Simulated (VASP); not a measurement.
Input of a VASP 6.6.1 run:

The input POSCAR:

```
Ba2VReO6
1.0
    0.0000000000      4.0787620000      4.0787620000
    4.0787620000      0.0000000000      4.0787620000
    4.0787620000      4.0787620000      0.0000000000
Re V O Ba
1 1 6 2
Direct
    0.0000000000      0.0000000000      0.0000000000
    0.5000000000      0.5000000000      0.5000000000
    0.7500000000      0.2500000000      0.2500000000
    0.2500000000      0.7500000000      0.2500000000
    0.2500000000      0.7500000000      0.7500000000
    0.7500000000      0.2500000000      0.7500000000
    0.2500000000      0.2500000000      0.7500000000
    0.7500000000      0.7500000000      0.2500000000
    0.2500000000      0.2500000000      0.2500000000
    0.7500000000      0.7500000000      0.7500000000
```

Contents of INCAR.step1:

```
PREC     = Accurate       # precision mode
ENCUT    = 520            # plane-wave cutoff, eV
ISMEAR   = -1             # smearing method
SIGMA    = 0.1            # smearing width, eV
LREAL    = F              # projectors in reciprocal space
LASPH    = T              # aspherical terms in the spheres
NELM     = 100            # most SCF steps
NBANDS   = 49             # bands
GGA      = PE             # functional
ALGO     = Normal         # electronic algorithm
EDIFF    = 1E-4           # SCF threshold, eV
LWAVE    = T              # write WAVECAR
LCHARG   = F              # write CHGCAR
```

File INCAR.step2:

```
PREC     = Accurate       # precision mode
ENCUT    = 520            # plane-wave cutoff, eV
EDIFF    = 1E-6           # SCF threshold, eV
ISMEAR   = -1             # smearing method
SIGMA    = 0.1            # smearing width, eV
LREAL    = F              # projectors in reciprocal space
LASPH    = T              # aspherical terms in the spheres
NELM     = 100            # most SCF steps
ALGO     = Normal         # electronic algorithm
ISIF     = 2              # what is computed and relaxed
LWAVE    = F              # write WAVECAR
LCHARG   = T              # write CHGCAR
METAGGA  = R2SCAN         # meta-GGA
LMIXTAU  = T            
LELF     = T              # ELF
LVHAR    = T            
NBANDS   = 49             # bands
ISTART   = 1
```

KPOINTS

```
Automatic mesh
0
Gamma
  4 4 4
```

Potentials or basis: VASP PAW PBE potentials, release 64 (Re, V_sv, O, Ba_sv).

Launch:

```bash
$ cat potpaw_PBE.64/Re/POTCAR potpaw_PBE.64/V_sv/POTCAR potpaw_PBE.64/O/POTCAR potpaw_PBE.64/Ba_sv/POTCAR > POTCAR
$ cp INCAR.step1 INCAR
$ mpirun -np 1 vasp_std > vasp.out
$ cp INCAR.step2 INCAR
$ mpirun -np 1 vasp_std > vasp.out
```

Problem. Predict the pressure.

Solution. -10.7 GPa.

Problem. What does it give for the band gap on the k mesh?

Solution. Zero (band 38 reaches 5.76 eV, above the bottom of band 39 at 3.84 eV).

Caveat: the PAW data sets were made with another functional, which shifts forces and pressure a little; spin-orbit coupling is left out, which moves the levels of the heavy elements; the run has no spin polarisation; semilocal functionals often make such compounds metallic where correlation or magnetic order opens a gap, which also shifts bond lengths. With open d or f shells a metallic result of r2SCAN can be an artefact of self-interaction; +U or a hybrid may open a gap.

The r2SCAN single point behind this (10 atoms in its input) needed 3.1 min of wall time on one MPI rank of Intel Xeon 6975P-C (Granite Rapids). The host was shared with other jobs, which can slow a run.
